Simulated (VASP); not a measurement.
# LiFeAs (P4/nmm) in VASP: single point with LDA

Aim: the single point of LiFeAs with LDA.

Everything below comes from runs of VASP 6.6.1. Logs are shortened: lines on timing, memory, paths and dates and some standing lists are left out, and cuts for length are marked.

## 1. The cell of the first run

It takes space group P4/nmm (No. 129, tetragonal). Conventional cell: a = 3.692 Å, b = 3.692 Å, c = 5.960 Å, α = 90.00°, β = 90.00°, γ = 90.00°. Li (site symmetry 4mm) has 6 As at 2.62 to 3.33 Å and 4 Fe at 2.71 Å and 4 Li at 3.28 Å within 3.5 Å. Fe (site symmetry -4m2) has 4 As at 2.28 Å and 4 Fe at 2.61 Å and 4 Li at 2.71 Å within 3.0 Å. Within 3.0 Å of As (site symmetry 4mm) lie 4 Fe at 2.28 Å and 5 Li at 2.62 to 2.69 Å.

## 2. Single point, LDA

Input file POSCAR:

```
LiFeAs
1.0
    3.6915071002      0.0000000000      0.0000000000
    0.0000000000      3.6915071002      0.0000000000
    0.0000000000      0.0000000000      5.9597341956
Li Fe As
2 2 2
Direct
    0.5000000000      0.0000000000      0.6662265852
    0.0000000000      0.5000000000      0.3337734148
    0.0000000000      0.0000000000      0.0000000000
    0.5000000000      0.5000000000      0.0000000000
    0.5000000000      0.0000000000      0.2257855246
    0.0000000000      0.5000000000      0.7742144754
```

Input file INCAR.step1:

```
  ALGO = Normal
  EDIFF = 1E-6
  ENCUT = 520
  ISIF = 2
  ISMEAR = 0
  LASPH = T
  LCHARG = T
  LMAXMIX = 4
  LREAL = F
  LWAVE = F
  NBANDS = 25
  NELM = 100
  PREC = Accurate
  SIGMA = 0.05
```

Input file KPOINTS.step1:

```
k-points
0
Gamma
  12 12 8
```

Input file INCAR.step2:

```
  ALGO = Normal
  EDIFF = 1E-6
  ENCUT = 520
  ICHARG = 11
  ISIF = 2
  ISMEAR = -5
  LASPH = T
  LCHARG = F
  LMAXMIX = 4
  LORBIT = 11
  LREAL = F
  LWAVE = F
  NEDOS = 1001
  NELM = 100
  PREC = Accurate
  SIGMA = 0.05
```

Input file KPOINTS.step2:

```
k-points
0
Gamma
  18 18 12
```

Potentials or basis: VASP PAW LDA potentials, release 64 (Li_sv, Fe, As).

The run is started by

```console
$ cat potpaw_LDA.64/Li_sv/POTCAR potpaw_LDA.64/Fe/POTCAR potpaw_LDA.64/As/POTCAR > POTCAR
$ cp INCAR.step1 INCAR
$ cp KPOINTS.step1 KPOINTS
$ mpirun -np 1 vasp_std > vasp.out
$ cp INCAR.step2 INCAR
$ cp KPOINTS.step2 KPOINTS
$ mpirun -np 1 vasp_std > vasp.out
```

OUTCAR:

```text
EDIFF = 1E-6
   ENCUT = 520
   ICHARG = 11
   ISIF = 2
   ISMEAR = -5
   LASPH = T
   LORBIT = 11
   LREAL = F
   NELM = 100
   PREC = Accurate

 ion  position               nearest neighbor table
   1  0.500  0.000  0.666-   5 2.62   6 2.69   6 2.69   6 2.69   6 2.69   3 2.71   3 2.71   4 2.71
                             4 2.71
   2  0.000  0.500  0.334-   6 2.62   5 2.69   5 2.69   5 2.69   5 2.69   3 2.71   4 2.71   4 2.71
                             3 2.71
   3  0.000  0.000  0.000-   5 2.28   6 2.28   6 2.28   5 2.28   4 2.61   4 2.61   4 2.61   4 2.61
                             1 2.71   2 2.71   2 2.71   1 2.71
   4  0.500  0.500  0.000-   5 2.28   6 2.28   5 2.28   6 2.28   3 2.61   3 2.61   3 2.61   3 2.61
                             2 2.71   1 2.71   2 2.71   1 2.71
   5  0.500  0.000  0.226-   3 2.28   4 2.28   4 2.28   3 2.28   1 2.62   2 2.69   2 2.69   2 2.69
                             2 2.69
   6  0.000  0.500  0.774-   3 2.28   4 2.28   3 2.28   4 2.28   2 2.62   1 2.69   1 2.69   1 2.69
                             1 2.69

  LATTYP: Found a simple tetragonal cell.
 ALAT       =     3.6915071002
 C/A-ratio  =     1.6144447332

  Lattice vectors:

 A1 = (   3.6915071002,   0.0000000000,   0.0000000000)
 A2 = (   0.0000000000,   3.6915071002,   0.0000000000)
 A3 = (   0.0000000000,   0.0000000000,   5.9597341956)

Analysis of symmetry for initial positions (statically):
=====================================================================
 Subroutine PRICEL returns:
 Original cell was already a primitive cell.

 Routine SETGRP: Setting up the symmetry group for a
 simple tetragonal supercell.

 Subroutine GETGRP returns: Found 16 space group operations
 (whereof  8 operations were pure point group operations)
 out of a pool of 16 trial point group operations.

The static configuration has the point symmetry D_2d.
 The point group associated with its full space group is D_4h.

Analysis of symmetry for dynamics (positions and initial velocities):
=====================================================================
 Subroutine PRICEL returns:
 Original cell was already a primitive cell.

 Routine SETGRP: Setting up the symmetry group for a
 simple tetragonal supercell.

 Subroutine GETGRP returns: Found 16 space group operations
 (whereof  8 operations were pure point group operations)
 out of a pool of 16 trial point group operations.

The dynamic configuration has the point symmetry D_2d.
 The point group associated with its full space group is D_4h.

 Subroutine INISYM returns: Found 16 space group operations
 (whereof  8 operations are pure point group operations),
 and found     1 'primitive' translations

----------------------------------------------------------------------------------------

                                     Primitive cell

  volume of cell :      81.2146

  direct lattice vectors                    reciprocal lattice vectors
     3.691507100  0.000000000  0.000000000     0.270892070  0.000000000  0.000000000
     0.000000000  3.691507100  0.000000000     0.000000000  0.270892070  0.000000000
     0.000000000  0.000000000  5.959734196     0.000000000  0.000000000  0.167792718

  length of vectors
     3.691507100  3.691507100  5.959734196     0.270892070  0.270892070  0.167792718

  position of ions in fractional coordinates (direct lattice)
     0.500000000  0.000000000  0.666226585
     0.000000000  0.500000000  0.333773415
     0.000000000  0.000000000  0.000000000
     0.500000000  0.500000000  0.000000000
     0.500000000  0.000000000  0.225785525
     0.000000000  0.500000000  0.774214475

  ion indices of the primitive-cell ions
   primitive index   ion index
                 1           1
                 2           2
                 3           3
                 4           4
                 5           5
                 6           6

----------------------------------------------------------------------------------------

 KPOINTS: k-points

Automatic generation of k-mesh.
 Grid dimensions read from file:
 generate k-points for:   18   18   12

 Generating k-lattice:

  Cartesian coordinates                     Fractional coordinates (reciprocal lattice)
     0.015049559  0.000000000  0.000000000     0.055555556  0.000000000  0.000000000
     0.000000000  0.015049559  0.000000000     0.000000000  0.055555556  0.000000000
     0.000000000  0.000000000  0.013982727     0.000000000  0.000000000  0.083333333

  Length of vectors
     0.015049559  0.015049559  0.013982727

  Shift w.r.t. Gamma in fractional coordinates (k-lattice)
     0.000000000  0.000000000  0.000000000

 TETIRR: Found   5832 inequivalent tetrahedra from    23328

 Subroutine IBZKPT returns following result:
 ===========================================

 Found    385 irreducible k-points:

 Following reciprocal coordinates:
            Coordinates               Weight
  0.000000  0.000000  0.000000      1.000000
  0.055556  0.000000  0.000000      4.000000
  0.111111  0.000000  0.000000      4.000000
  0.166667  0.000000  0.000000      4.000000
  0.222222  0.000000  0.000000      4.000000
  0.277778  0.000000  0.000000      4.000000
[... 16 lines left out ...]
  0.277778  0.111111  0.000000      8.000000
  0.333333  0.111111  0.000000      8.000000
 [... further k-points ...]
   k-points           NKPTS =    385   k-points in BZ     NKDIM =    385   number of bands    NBANDS=     20
   number of dos      NEDOS =   1001   number of ions     NIONS =      6
   total plane-waves  NPLWV =  37632
   dimension x,y,z NGX =    28 NGY =   28 NGZ =   48
   dimension x,y,z NGXF=    56 NGYF=   56 NGZF=   96
   ions per type =               2   2   2
   NGX,Y,Z   is equivalent  to a cutoff of  12.61, 12.61, 13.39 a.u.
   NGXF,Y,Z  is equivalent  to a cutoff of  25.22, 25.22, 26.78 a.u.
 SYSTEM =  unknown system
   PREC   = accura    normal or accurate (medium, high low for compatibility)
   ISTART =      0    job   : 0-new  1-cont  2-samecut
   ICHARG =     11    charge: 1-file 2-atom 10-const
   ISPIN  =      1    spin polarized calculation?
   LNONCOLLINEAR =      F non collinear calculations
   LSORBIT =      F    spin-orbit coupling
   LASPH  =      T    aspherical Exc in radial PAW
   ENCUT  =  520.0 eV  38.22 Ry    6.18 a.u.   6.86  6.86 11.08*2*pi/ulx,y,z
   NELM   =    100;   NELMIN=  2; NELMDL=  0     # of ELM steps
   EDIFF  = 0.1E-05   stopping-criterion for ELM
   LREAL  =      F    real-space projection
   EDIFFG = 0.1E-04   stopping-criterion for IOM
   NSW    =      0    number of steps for IOM
   IBRION =     -1    ionic relax: 0-MD 1-quasi-New 2-CG
   NFREE  =      0    steps in history (QN), initial steepest desc. (CG)
   ISIF   =      2    stress and relaxation
   ISYM   =      2    0-nonsym 1-usesym 2-fastsym
   POTIM  = 0.5000    time-step for ionic-motion
   TEBEG  =    0.0;   TEEND  =   0.0 temperature during run
   PSTRESS=    0.0 pullay stress
   NELECT =      32.0000    total number of electrons
   NUPDOWN=      -1.0000    fix difference up-down
   EMIN   =  10.00;   EMAX   =-10.00  energy-range for DOS
   EFERMI =   0.00;   METHOD = LEGACY
   ISMEAR =    -5;   SIGMA  =   0.05  broadening in eV -4-tet -1-fermi 0-gaus
   EFERMI_NEDOS =   21; number of points for ismear=-14 and -15
   IALGO  =     38    algorithm
   IMIX   =      4    mixing-type and parameters
     AMIX     =   0.40;   BMIX     =  1.00
     AMIX_MAG =   1.60;   BMIX_MAG =  1.00
  volume/ion in A,a.u.               =      13.54        91.34
  Fermi-wavevector in a.u.,A,eV,Ry     =   1.200181  2.268013 19.598298  1.440434
  Thomas-Fermi vector in A             =   2.336024
   LORBIT       =     11    0 simple, 1 ext, 2 COOP (PROOUT), +10 PAW based schemes
   GGA     = CA    functional components
   LHFCALC =     F    Hartree Fock is set to
   AEXX    =    0.0000 exact exchange contribution
   IVDW    =     0    specifies the selected vdW correction
   LEPSILON=     F    determine dielectric tensor
   LRPA    =     F    only Hartree local field effects (RPA)
 non-spin polarized calculation
 Fermi weights with tetrahedron method with Bloechl corrections
  energy-cutoff  :      520.00
  volume of cell :       81.21
 maximum number of plane-waves:      2236
 NGX is ok and might be reduce to    28

 number of electron      32.0000007 magnetization

 Free energy of the ion-electron system (eV)
  ---------------------------------------------------
  ext. energy  EPLUGINS =         0.00000000
  ---------------------------------------------------
  free energy    TOTEN  =       -36.72255340 eV

  energy without entropy =      -36.72255340  energy(sigma->0) =      -36.72255340

 E-fermi :   5.2793     XC(G=0): -10.8783

 val. band max:        5.2989492328   @ k =   0.0556   0.0000   0.1667
 cond. band min:       5.2742703610   @ k =   0.5000   0.3333   0.2500
 fundamental gap:     -0.0246788718
 Fermi energy:         5.2793203081

 k-point     1 :       0.0000    0.0000    0.0000
  band No.  band energies     occupation
      1     -39.7475      2.00000
      2     -39.7402      2.00000
      3      -7.5680      2.00000
      4      -5.9012      2.00000
      5      -0.5162      2.00000
      6       0.9690      2.00000
[... 12 lines left out ...]
     19       8.7276      0.00000
     20       8.7277      0.00000

 k-point     2 :       0.0556    0.0000    0.0000
  band No.  band energies     occupation
      1     -39.7474      2.00000
      2     -39.7402      2.00000
      3      -7.5449      2.00000
      4      -5.8963      2.00000
      5      -0.4884      2.00000
      6       0.9819      2.00000
[... 12 lines left out ...]
     19       8.3836      0.00000
     20       8.7261      0.00000
[... 465 lines left out ...]
      3      -6.9494      2.00000
      4      -5.8193      2.00000
      5       0.2143      2.00000
      6       0.8646      2.00000
[... 12 lines left out ...]
     19       6.7586      0.00000
     20       7.6948      0.00000

 k-point    24 :       0.3333    0.1111    0.0000
  band No.  band energies     occupation
      1     -39.7448      2.00000
      2     -39.7414      2.00000
      3      -6.7495      2.00000
      4      -5.8417      2.00000
      5       0.3509      2.00000
      6       0.5724      2.00000
[... 12 lines left out ...]
     19       6.6165      0.00000
     20       7.5729      0.00000

 [... further k-points ...]
[... 5 lines left out ...]
  --------------------------------------------------------------------------------------
  -------------------------------------------------------------------------------------
  Total        0.4055357      0.4055357      0.3657211      0.0000000     -0.0000000      0.0000000
  in kB        8.0002836      8.0002836      7.2148339      0.0000000     -0.0000000      0.0000000
  external PRESSURE =       7.7384671 kB  Pullay stress =       0.0000000 kB

 VOLUME and BASIS-vectors are now :
 -----------------------------------------------------------------------------
  energy-cutoff  :      520.00
  volume of cell :       81.21
      direct lattice vectors                 reciprocal lattice vectors
     3.691507100  0.000000000  0.000000000     0.270892070  0.000000000  0.000000000
     0.000000000  3.691507100  0.000000000     0.000000000  0.270892070  0.000000000
     0.000000000  0.000000000  5.959734196     0.000000000  0.000000000  0.167792718

 POSITION                                       TOTAL-FORCE (eV/Angst)
 -----------------------------------------------------------------------------------
      1.84575      0.00000      3.97053         0.000000     -0.000000      0.005645
      0.00000      1.84575      1.98920         0.000000     -0.000000     -0.005645
      0.00000      0.00000      0.00000         0.000000     -0.000000      0.000000
      1.84575      1.84575      0.00000         0.000000      0.000000      0.000000
      1.84575      0.00000      1.34562         0.000000     -0.000000      0.032754
      0.00000      1.84575      4.61411         0.000000      0.000000     -0.032754
 -----------------------------------------------------------------------------------
    total drift:                                0.000000      0.000000     -0.000000

  FREE ENERGIE OF THE ION-ELECTRON SYSTEM (eV)
  ---------------------------------------------------
  free  energy   TOTEN  =       -36.7225533962 eV

  energy  without entropy=      -36.7225533962  energy(sigma->0) =      -36.72255340

 total charge

# of ion       s       p       d       tot
------------------------------------------
    1        2.023   0.081   0.000   2.105
    2        2.023   0.081   0.000   2.105
    3        0.450   0.581   6.585   7.616
    4        0.450   0.581   6.585   7.616
    5        1.209   1.648   0.088   2.945
    6        1.209   1.648   0.088   2.945
--------------------------------------------------
tot          7.366   4.620  13.345  25.331
```

It took 5.6 min on 1 thread of AMD EPYC 9R45 (Zen 5), shared host; peak memory 0.65 GiB.

What came out:

* Valence electrons inside the program's atomic spheres: Li 2.10; Fe 7.62; As 2.94

Levels at points of the mesh, in eV from the Fermi level:
```csv
k point,band 13,band 14,band 15,band 16,band 17,band 18,band 19,band 20
"(0.00, 0.00, 0.00)",-0.74,0.06,0.06,0.25,1.02,1.91,3.45,3.45
"(0.50, 0.00, 0.00)",-0.99,-0.99,-0.67,-0.67,0.77,0.77,2.32,2.32
"(0.50, 0.50, 0.00)",-2.02,-2.02,-0.57,-0.57,-0.16,-0.16,1.03,1.03
"(0.00, 0.00, 0.50)",-0.67,0.02,0.22,0.22,0.25,1.02,2.42,2.42
"(0.50, 0.00, 0.50)",-1.22,-1.22,-0.80,-0.80,1.80,1.80,2.56,2.56
"(0.50, 0.50, 0.50)",-1.79,-1.79,-0.78,-0.78,-0.16,-0.16,1.44,1.44
```

Caveat: the cutoff is under 1.25 times the usual one of these potentials, so pressure, stress and relaxed cells hold a basis-set (Pulay) error; the run has no spin polarisation. Spin polarisation is off, so any magnetic state and its effect on volume and gap are missing.
